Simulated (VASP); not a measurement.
# BaTiO3 (P4mm) in VASP: single point with PBE

Aim: the single point of BaTiO3 with PBE.

Everything below comes from runs of VASP 6.6.1. Logs are shortened: lines on timing, memory, paths and dates and some standing lists are left out, and cuts for length are marked.

## (1) The cell of the first run

Symmetry: P4mm, No. 99, tetragonal system. The conventional cell has a = 4.105 Å, b = 4.105 Å, c = 4.202 Å, α = 90.00°, β = 90.00°, γ = 90.00°. Within 3.7 Å of Ba (site symmetry 4mm) lie 12 O at 2.85 to 3.03 Å and 8 Ti at 3.54 to 3.63 Å. Within 2.4 Å of Ti (site symmetry 4mm) lie 6 O at 1.81 to 2.39 Å. O (site symmetry 4mm) has 2 Ti at 1.81 to 2.39 Å within 2.4 Å. Within 2.7 Å of O (site symmetry 2mm) lie 2 Ti at 2.06 Å.

## (2) Single point, PBE (strain +0.030 along x and y, +0.000 along z)

INCAR

```
PREC     = Accurate       # precision mode
ENCUT    = 1340           # plane-wave cutoff, eV
EDIFF    = 1E-6           # SCF threshold, eV
ISMEAR   = 0              # smearing method
SIGMA    = 0.05           # smearing width, eV
LREAL    = F              # projectors in reciprocal space
LASPH    = T              # aspherical terms in the spheres
NELM     = 120            # most SCF steps
ALGO     = Normal         # electronic algorithm
ISIF     = 2              # what is computed and relaxed
LWAVE    = F              # write WAVECAR
LCHARG   = F              # write CHGCAR
GGA      = PE             # functional
NBANDS   = 28             # bands
GGA_COMPAT= F
```

KPOINTS

```
regular mesh
0
Gamma
  8 8 6
```

POSCAR

```
BaTiO3
1.0
    4.1049142711      0.0000000000      0.0000000000
    0.0000000000      4.1049142711      0.0000000000
    0.0000000000      0.0000000000      4.2018072460
Ba Ti O
1 1 3
Direct
    0.0000000000      0.0000000000      0.9863187693
    0.5000000000      0.5000000000      0.4690806688
    0.5000000000      0.5000000000      0.0378497747
    0.5000000000      0.0000000000      0.5173753936
    0.0000000000      0.5000000000      0.5173753936
```

Potentials or basis: VASP PAW PBE potentials, release 64 (Ba_sv, Ti_sv, O_h).

Command:

```console
> cat potpaw_PBE.64/Ba_sv/POTCAR potpaw_PBE.64/Ti_sv/POTCAR potpaw_PBE.64/O_h/POTCAR > POTCAR
> mpirun -np 1 vasp_std > vasp.out
```

OUTCAR:

```text
PREC = Accurate
   ENCUT = 1340
   EDIFF = 1E-6
   ISMEAR = 0
   LREAL = F
   LASPH = T
   NELM = 120
   ISIF = 2
   GGA = PE

 ion  position               nearest neighbor table
   1  0.000  0.000  0.986-   4 2.85   5 2.85   5 2.85   4 2.85   3 2.91   3 2.91   3 2.91   3 2.91
                             4 3.03   5 3.03   5 3.03   4 3.03   2 3.54   2 3.54   2 3.54   2 3.54
   2  0.500  0.500  0.469-   3 1.81   4 2.06   5 2.06   4 2.06   5 2.06   1 3.54   1 3.54   1 3.54
                             1 3.54   1 3.63   1 3.63   1 3.63   1 3.63
   3  0.500  0.500  0.038-   2 1.81   1 2.91   1 2.91   1 2.91   1 2.91
   4  0.500  0.000  0.517-   2 2.06   2 2.06   1 2.85   1 2.85   1 3.03   1 3.03
   5  0.000  0.500  0.517-   2 2.06   2 2.06   1 2.85   1 2.85   1 3.03   1 3.03

  LATTYP: Found a simple tetragonal cell.
 ALAT       =     4.1049142711
 C/A-ratio  =     1.0236041409

  Lattice vectors:

 A1 = (   4.1049142711,   0.0000000000,   0.0000000000)
 A2 = (   0.0000000000,   4.1049142711,   0.0000000000)
 A3 = (   0.0000000000,   0.0000000000,   4.2018072460)

Analysis of symmetry for initial positions (statically):
=====================================================================
 Subroutine PRICEL returns:
 Original cell was already a primitive cell.

 Routine SETGRP: Setting up the symmetry group for a
 simple tetragonal supercell.

 Subroutine GETGRP returns: Found  8 space group operations
 (whereof  8 operations were pure point group operations)
 out of a pool of 16 trial point group operations.

The static configuration has the point symmetry C_4v.

Analysis of symmetry for dynamics (positions and initial velocities):
=====================================================================
 Subroutine PRICEL returns:
 Original cell was already a primitive cell.

 Routine SETGRP: Setting up the symmetry group for a
 simple tetragonal supercell.

 Subroutine GETGRP returns: Found  8 space group operations
 (whereof  8 operations were pure point group operations)
 out of a pool of 16 trial point group operations.

The dynamic configuration has the point symmetry C_4v.

 Subroutine INISYM returns: Found  8 space group operations
 (whereof  8 operations are pure point group operations),
 and found     1 'primitive' translations

----------------------------------------------------------------------------------------

                                     Primitive cell

  volume of cell :      70.8018

  direct lattice vectors                    reciprocal lattice vectors
     4.104914271  0.000000000  0.000000000     0.243610447  0.000000000  0.000000000
     0.000000000  4.104914271  0.000000000     0.000000000  0.243610447  0.000000000
     0.000000000  0.000000000  4.201807246     0.000000000  0.000000000  0.237992831

  length of vectors
     4.104914271  4.104914271  4.201807246     0.243610447  0.243610447  0.237992831

  position of ions in fractional coordinates (direct lattice)
     0.000000000  0.000000000  0.986318769
     0.500000000  0.500000000  0.469080669
     0.500000000  0.500000000  0.037849775
     0.500000000  0.000000000  0.517375394
     0.000000000  0.500000000  0.517375394

  ion indices of the primitive-cell ions
   primitive index   ion index
                 1           1
                 2           2
                 3           3
                 4           4
                 5           5

----------------------------------------------------------------------------------------

 KPOINTS: regular mesh

Automatic generation of k-mesh.
 Grid dimensions read from file:
 generate k-points for:    8    8    6

 Generating k-lattice:

  Cartesian coordinates                     Fractional coordinates (reciprocal lattice)
     0.030451306  0.000000000  0.000000000     0.125000000  0.000000000  0.000000000
     0.000000000  0.030451306  0.000000000     0.000000000  0.125000000  0.000000000
     0.000000000  0.000000000  0.039665472     0.000000000  0.000000000  0.166666667

  Length of vectors
     0.030451306  0.030451306  0.039665472

  Shift w.r.t. Gamma in fractional coordinates (k-lattice)
     0.000000000  0.000000000  0.000000000

 Subroutine IBZKPT returns following result:
 ===========================================

 Found     60 irreducible k-points:

 Following reciprocal coordinates:
            Coordinates               Weight
  0.000000  0.000000  0.000000      1.000000
  0.125000  0.000000  0.000000      4.000000
  0.250000  0.000000  0.000000      4.000000
  0.375000  0.000000  0.000000      4.000000
  0.500000  0.000000  0.000000      2.000000
  0.125000  0.125000  0.000000      4.000000
[... 16 lines left out ...]
  0.375000  0.125000  0.166667     16.000000
  0.500000  0.125000  0.166667      8.000000
 [... further k-points ...]
   k-points           NKPTS =     60   k-points in BZ     NKDIM =     60   number of bands    NBANDS=     28
   number of dos      NEDOS =    301   number of ions     NIONS =      5
   total plane-waves  NPLWV = 125000
   dimension x,y,z NGX =    50 NGY =   50 NGZ =   50
   dimension x,y,z NGXF=   100 NGYF=  100 NGZF=  100
   ions per type =               1   1   3
   NGX,Y,Z   is equivalent  to a cutoff of  20.25, 20.25, 19.78 a.u.
   NGXF,Y,Z  is equivalent  to a cutoff of  40.50, 40.50, 39.57 a.u.
 SYSTEM =  unknown system
   PREC   = accura    normal or accurate (medium, high low for compatibility)
   ISTART =      0    job   : 0-new  1-cont  2-samecut
   ICHARG =      2    charge: 1-file 2-atom 10-const
   ISPIN  =      1    spin polarized calculation?
   LNONCOLLINEAR =      F non collinear calculations
   LSORBIT =      F    spin-orbit coupling
   LASPH  =      T    aspherical Exc in radial PAW
   ENCUT  = 1340.0 eV  98.49 Ry    9.92 a.u.  12.25 12.25 12.54*2*pi/ulx,y,z
   NELM   =    120;   NELMIN=  2; NELMDL= -5     # of ELM steps
   EDIFF  = 0.1E-05   stopping-criterion for ELM
   LREAL  =      F    real-space projection
   EDIFFG = 0.1E-04   stopping-criterion for IOM
   NSW    =      0    number of steps for IOM
   IBRION =     -1    ionic relax: 0-MD 1-quasi-New 2-CG
   NFREE  =      0    steps in history (QN), initial steepest desc. (CG)
   ISIF   =      2    stress and relaxation
   ISYM   =      2    0-nonsym 1-usesym 2-fastsym
   POTIM  = 0.5000    time-step for ionic-motion
   TEBEG  =    0.0;   TEEND  =   0.0 temperature during run
   PSTRESS=    0.0 pullay stress
   NELECT =      40.0000    total number of electrons
   NUPDOWN=      -1.0000    fix difference up-down
   EMIN   =  10.00;   EMAX   =-10.00  energy-range for DOS
   EFERMI =   0.00;   METHOD = LEGACY
   ISMEAR =     0;   SIGMA  =   0.05  broadening in eV -4-tet -1-fermi 0-gaus
   EFERMI_NEDOS =   21; number of points for ismear=-14 and -15
   IALGO  =     38    algorithm
   IMIX   =      4    mixing-type and parameters
     AMIX     =   0.40;   BMIX     =  1.00
     AMIX_MAG =   1.60;   BMIX_MAG =  1.00
  volume/ion in A,a.u.               =      14.16        95.56
  Fermi-wavevector in a.u.,A,eV,Ry     =   1.353360  2.557480 24.920210  1.831584
  Thomas-Fermi vector in A             =   2.480622
   LORBIT       =      0    0 simple, 1 ext, 2 COOP (PROOUT), +10 PAW based schemes
   GGA     = PE    functional components
   LHFCALC =     F    Hartree Fock is set to
   AEXX    =    0.0000 exact exchange contribution
   IVDW    =     0    specifies the selected vdW correction
   LEPSILON=     F    determine dielectric tensor
   LRPA    =     F    only Hartree local field effects (RPA)
 non-spin polarized calculation
 Gauss-broadening in eV      SIGMA  =   0.05
  energy-cutoff  :     1340.00
  volume of cell :       70.80
 maximum number of plane-waves:      7940
 NGX is ok and might be reduce to    50

 number of electron      40.0000003 magnetization

 Free energy of the ion-electron system (eV)
  ---------------------------------------------------
  ext. energy  EPLUGINS =         0.00000000
  ---------------------------------------------------
  free energy    TOTEN  =       -39.98119383 eV

  energy without entropy =      -39.98119383  energy(sigma->0) =      -39.98119383

 E-fermi :   3.9727     XC(G=0): -10.7217

 val. band max:        3.5924642029   @ k =   0.5000   0.5000   0.5000
 cond. band min:       5.2728103621   @ k =   0.0000   0.0000   0.0000
 fundamental gap:      1.6803461592
 Fermi energy:         3.9726721128

 k-point     1 :       0.0000    0.0000    0.0000
  band No.  band energies     occupation
      1     -53.2447      2.00000
      2     -29.5528      2.00000
      3     -29.4144      2.00000
      4     -29.4144      2.00000
      5     -21.6983      2.00000
      6     -13.2665      2.00000
[... 20 lines left out ...]
     27       8.4964      0.00000
     28       9.7154      0.00000

 k-point     2 :       0.1250    0.0000    0.0000
  band No.  band energies     occupation
      1     -53.2446      2.00000
      2     -29.5526      2.00000
      3     -29.4195      2.00000
      4     -29.4142      2.00000
      5     -21.6876      2.00000
      6     -13.2761      2.00000
[... 20 lines left out ...]
     27       8.7525      0.00000
     28      10.0718      0.00000

 k-point     3 :       0.2500    0.0000    0.0000
  band No.  band energies     occupation
      1     -53.2444      2.00000
      2     -29.5521      2.00000
      3     -29.4318      2.00000
      4     -29.4138      2.00000
      5     -21.6618      2.00000
      6     -13.3179      2.00000
[... 20 lines left out ...]
     27       9.3903      0.00000
     28      11.0353      0.00000

 k-point     4 :       0.3750    0.0000    0.0000
  band No.  band energies     occupation
      1     -53.2442      2.00000
      2     -29.5516      2.00000
      3     -29.4440      2.00000
      4     -29.4133      2.00000
      5     -21.6356      2.00000
      6     -13.3789      2.00000
[... 20 lines left out ...]
     27      10.1468      0.00000
     28      11.2635      0.00000

 k-point     5 :       0.5000    0.0000    0.0000
  band No.  band energies     occupation
      1     -53.2441      2.00000
      2     -29.5514      2.00000
      3     -29.4491      2.00000
      4     -29.4132      2.00000
      5     -21.6247      2.00000
      6     -13.4081      2.00000
[... 20 lines left out ...]
     27      10.5208      0.00000
     28      11.2369      0.00000

 k-point     6 :       0.1250    0.1250    0.0000
  band No.  band energies     occupation
      1     -53.2445      2.00000
      2     -29.5524      2.00000
      3     -29.4194      2.00000
      4     -29.4192      2.00000
      5     -21.6775      2.00000
      6     -13.2774      2.00000
[... 463 lines left out ...]
      5     -21.6639      2.00000
      6     -13.2153      2.00000
[... 20 lines left out ...]
     27       9.3479      0.00000
     28      10.6001      0.00000

 k-point    22 :       0.2500    0.1250    0.1667
  band No.  band energies     occupation
      1     -53.2442      2.00000
      2     -29.5586      2.00000
      3     -29.4312      2.00000
      4     -29.4186      2.00000
      5     -21.6407      2.00000
      6     -13.2188      2.00000
[... 20 lines left out ...]
     27       9.9076      0.00000
     28      10.9423      0.00000

 k-point    23 :       0.3750    0.1250    0.1667
  band No.  band energies     occupation
      1     -53.2440      2.00000
      2     -29.5580      2.00000
      3     -29.4434      2.00000
      4     -29.4181      2.00000
      5     -21.6172      2.00000
      6     -13.2466      2.00000
[... 20 lines left out ...]
     27      10.6227      0.00000
     28      11.4207      0.00000

 k-point    24 :       0.5000    0.1250    0.1667
  band No.  band energies     occupation
      1     -53.2439      2.00000
      2     -29.5578      2.00000
      3     -29.4484      2.00000
      4     -29.4179      2.00000
      5     -21.6074      2.00000
      6     -13.2634      2.00000
[... 20 lines left out ...]
     27      10.9291      0.00000
     28      11.5872      0.00000

 [... further k-points ...]

------------------------ aborting loop because EDIFF is reached ----------------------------------------

  FORCE on cell =-STRESS in cart. coord.  units (eV):
  Direction    XX          YY          ZZ          XY          YZ          ZX
  --------------------------------------------------------------------------------------
  -------------------------------------------------------------------------------------
  Total       -3.6507339     -3.6507339     -1.7529839      0.0000000      0.0000000      0.0000000
  in kB      -82.6126302    -82.6126302    -39.6683549      0.0000000      0.0000000      0.0000000
  external PRESSURE =     -68.2978717 kB  Pullay stress =       0.0000000 kB

 VOLUME and BASIS-vectors are now :
 -----------------------------------------------------------------------------
  energy-cutoff  :     1340.00
  volume of cell :       70.80
      direct lattice vectors                 reciprocal lattice vectors
     4.104914271  0.000000000  0.000000000     0.243610447  0.000000000  0.000000000
     0.000000000  4.104914271  0.000000000     0.000000000  0.243610447  0.000000000
     0.000000000  0.000000000  4.201807246     0.000000000  0.000000000  0.237992831

 POSITION                                       TOTAL-FORCE (eV/Angst)
 -----------------------------------------------------------------------------------
      0.00000      0.00000      4.14432        -0.000000      0.000000      0.000027
      2.05246      2.05246      1.97099         0.000000     -0.000000     -0.082157
      2.05246      2.05246      0.15904         0.000000      0.000000      0.220185
      2.05246      0.00000      2.17391         0.000000      0.000000     -0.069027
      0.00000      2.05246      2.17391         0.000000      0.000000     -0.069027
 -----------------------------------------------------------------------------------
    total drift:                                0.000000     -0.000000     -0.000456

  FREE ENERGIE OF THE ION-ELECTRON SYSTEM (eV)
  ---------------------------------------------------
  free  energy   TOTEN  =       -39.9811938275 eV

  energy  without entropy=      -39.9811938275  energy(sigma->0) =      -39.98119383
```

It took 12 min on 1 thread of Intel Xeon 6975P-C (Granite Rapids), shared host; peak memory 0.68 GiB.

What came out:

```
Free energy            : -39.9812 eV
Pressure               : -6.8 GPa
Largest force          : 0.220 eV/Å
Band gap on the k mesh : 1.68 eV (least direct gap 2.19 eV)
```

Forces on the atoms (eV/Å):
```
Ba   0.000  0.000  0.000
Ti   0.000  0.000 -0.082
O    0.000  0.000  0.220
O    0.000  0.000 -0.069
O    0.000  0.000 -0.069
```

Stress tensor (GPa, compression positive):
```
-8.26  0.00  0.00
 0.00 -8.26  0.00
 0.00  0.00 -3.97
```

Caveat: the cell differs from its parent crystal (strain +0.030 along x and y, +0.000 along z); the cell stands under tension; spin-orbit coupling is left out, which moves the levels of the heavy elements. A k mesh can miss the band edges.
